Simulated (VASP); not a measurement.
Wanted: the native input for a VASP 6.6.1 run.

```yaml
Task: single point
Functional: PBE
Potentials_or_basis: VASP PAW PBE potentials, release 64 (Hf_pv, Si, O)
Cutoff: 520 eV
k_mesh: 1 × 1 × 1
Occupations: fermi-dirac, width 0.01 eV
Spin: no spin polarisation
Dipole_correction: no
Further_INCAR_settings: ALGO = Normal; EDIFF = 1e-06; NBANDS = 91
```

The structure of Hf4Si3O16 (a cell with a defect) (vacancy hop of Si) lies in POSCAR:

```
Hf4Si3O16
1.0
    6.6453439200      0.0000000000      0.0000000000
    0.0000000000      6.6453439200      0.0000000000
    0.0000000000      0.0000000000      6.0143162900
Hf Si O
4 3 16
Direct
    0.0527996751     -0.0390139326      0.0371363908
    0.4223242670      0.5346316222      0.4404976181
   -0.0224444366      0.4535071527      0.2545745728
    0.5502336740      0.0617247211      0.7560723083
    0.1513580053      0.4681401049      0.8283438648
    0.5523687027      0.0433244695      0.2636662130
    0.0486269791     -0.0460188372      0.5271528545
    0.0958103911      0.7775817267      0.3429751447
    0.3903809993      0.3390986271      0.7610825203
    0.1057924177      0.4480171434      0.5597903133
    0.7327525947      0.0252814605      0.0761014183
    0.3701281724      0.0408279847      0.0806425829
    0.7487078261      0.5917084273      0.4607123846
    0.0322368567      0.1365095638      0.3464189277
    0.3494877057      0.6466405730      0.7685891092
    0.2813718932      0.4601831052      0.1725770561
    0.8528321586     -0.0441691210      0.6907039470
    0.0115408624      0.6467036246      0.9540474301
    0.5914265759      0.2409238738      0.4278945230
    0.0240959688      0.2730943683      0.9416540014
    0.5030969112      0.8812359557      0.4635660756
    0.2341012021     -0.0438663527      0.7234516427
    0.6830234905      0.6096038142      0.2332911893
```

These files were run (other wordings do the same):

INCAR

```
PREC = Accurate
ENCUT = 520
EDIFF = 1E-6
ISMEAR = -1
SIGMA = 0.01
LREAL = False
LASPH = True
NELM = 120
ALGO = Normal
ISIF = 2
LWAVE = False
LCHARG = False
GGA = PE
NBANDS = 91
GGA_COMPAT = False
```

KPOINTS

```
regular mesh
0
Gamma
  1 1 1
```

Potentials or basis: VASP PAW PBE potentials, release 64 (Hf_pv, Si, O).

Run with:

```bash
$ cat potpaw_PBE.64/Hf_pv/POTCAR potpaw_PBE.64/Si/POTCAR potpaw_PBE.64/O/POTCAR > POTCAR
$ mpirun -np 1 vasp_gam > vasp.out
```

Results of the run:

| Quantity | Value |
| --- | --- |
| Pressure | -1.5 GPa |
| Largest force | 1.495 eV/Å |
| Band gap on the k mesh | 0.05 eV |

Caveat: the k points lie up to 1.04 Å⁻¹ apart; spin-orbit coupling is left out, which moves the levels of the heavy elements.

Run time: 120 s on 1 thread of AMD EPYC 7R43 64-Core Processor (Zen 3), with other jobs on the host, peak memory 0.3 GiB.
